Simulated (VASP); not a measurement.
A run of VASP 6.6.1:

POSCAR

```
PdSeO
1.0
    3.1712586376      0.0000000000      0.0000000000
   -1.5856293188      2.7463905421      0.0000000000
    0.0000000000      0.0000000000     29.7664869208
Pd O Se
1 1 1
Direct
    0.3333333333      0.6666666667      0.3100877312
    0.6666666667      0.3333333333      0.3463460562
    0.6666666667      0.3333333333      0.2506265611
```

INCAR.step1

```
ALGO = Normal
DIPOL = 0.5 0.5 0.302
EDIFF = 1E-4
ENCUT = 520
GGA = PE
IDIPOL = 3
ISMEAR = -1
LASPH = True
LCHARG = False
LDIPOL = True
LREAL = False
LWAVE = True
NBANDS = 18
NELM = 80
PREC = Accurate
SIGMA = 0.02
```

File INCAR.step2:

```
ALGO = Normal
DIPOL = 0.5 0.5 0.302
EDIFF = 1E-7
ENCUT = 520
IDIPOL = 3
ISIF = 2
ISMEAR = -1
ISTART = 1
LASPH = True
LCHARG = False
LDIPOL = True
LMIXTAU = True
LREAL = False
LWAVE = False
METAGGA = R2SCAN
NBANDS = 18
NELM = 80
PREC = Accurate
SIGMA = 0.02
```

KPOINTS

```
k-points
0
Gamma
  12 12 1
```

Potentials or basis: VASP PAW PBE potentials, release 64 (Pd, O, Se).

The run is started by

```bash
$ cat potpaw_PBE.64/Pd/POTCAR potpaw_PBE.64/O/POTCAR potpaw_PBE.64/Se/POTCAR > POTCAR
$ cp INCAR.step1 INCAR
$ mpirun -np 1 vasp_std > vasp.out
$ cp INCAR.step2 INCAR
$ mpirun -np 1 vasp_std > vasp.out
```

Hardware: 1 thread of Intel(R) Xeon(R) Platinum 8488C (Sapphire Rapids) (shared host).

Task: How long does it take, and how much memory?

Result: Run time: 5.7 min on 1 thread of Intel(R) Xeon(R) Platinum 8488C (Sapphire Rapids), with other jobs on the host, peak memory 0.44 GiB. Counts: k points 19.
